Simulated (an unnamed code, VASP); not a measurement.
One calculation of Y3SnI4, two programs

```xyz
8
Lattice="6.3525 0.0000 0.0000 0.0000 6.3525 0.0000 0.0000 0.0000 6.3525" Properties=species:S:1:pos:R:3 pbc="T T T"
Y     0.0000    3.1763    3.1763
Y     3.1763    0.0000    3.1763
Y     3.1763    3.1763    0.0000
Sn    0.0000    0.0000    0.0000
I     3.1763    0.0000    0.0000
I     3.1763    3.1763    3.1763
I     0.0000    0.0000    3.1763
I     0.0000    3.1763    0.0000
```

Change from the starting cell: species swapped into the Mg3ZnO4 type (Pm-3m, No. 221).

Alike in both runs: functional PBE; k mesh 6 × 6 × 6; occupations gaussian, width 0.1 eV; no spin polarisation.

The unnamed code relaxed the structure, and its values are those at the end. VASP's run is a single point on that final structure, the one shown.

|  | VASP | unnamed code |
| --- | --- | --- |
| version | VASP 6.6.1 | unnamed code |
| potentials or method | VASP PAW PBE potentials, release 64 (Y_sv, Sn_d, I) | scalar-relativistic, plane waves, PAW |
| plane-wave cutoff (eV) | 520 | 420 |
| valence electrons in the cell | 75 | 115 |

|  | VASP | unnamed code | unnamed code less VASP |
| --- | --- | --- | --- |
| gap on the k mesh at the Fermi level (eV) | none | none | - |
| pressure (GPa) | 0.0 | 0.0 | +0.03 |

A gap of «none» marks a metal or a gap that the smearing closes. The functional is the same, so the differences come from potentials, cutoffs and numerics. VASP's potentials hold 75 valence electrons a cell and the unnamed code's 115, so a difference there can come from the potentials and not from the codes.

Spin-orbit coupling is off throughout.

How long it took:

|  | unnamed code | VASP |
| --- | --- | --- |
| wall time | 71 s | not given |
| run on | 1 thread | 1 core |
| processor | Arm Neoverse V2 | Intel Xeon 8259CL |
| launch command | `dft run input.yaml --threads 1 --pin off --max-ram 2048MiB --backend cpu --events-out ev --progress --plain --runs-dir out` | `mpirun -np 1 vasp_std > vasp.out` |

Each run was timed once on a host shared with other jobs, which can slow it. The unnamed code's time covers its whole relaxation, of 3 steps. The unnamed code was a development build. These times show the scale of the cost.
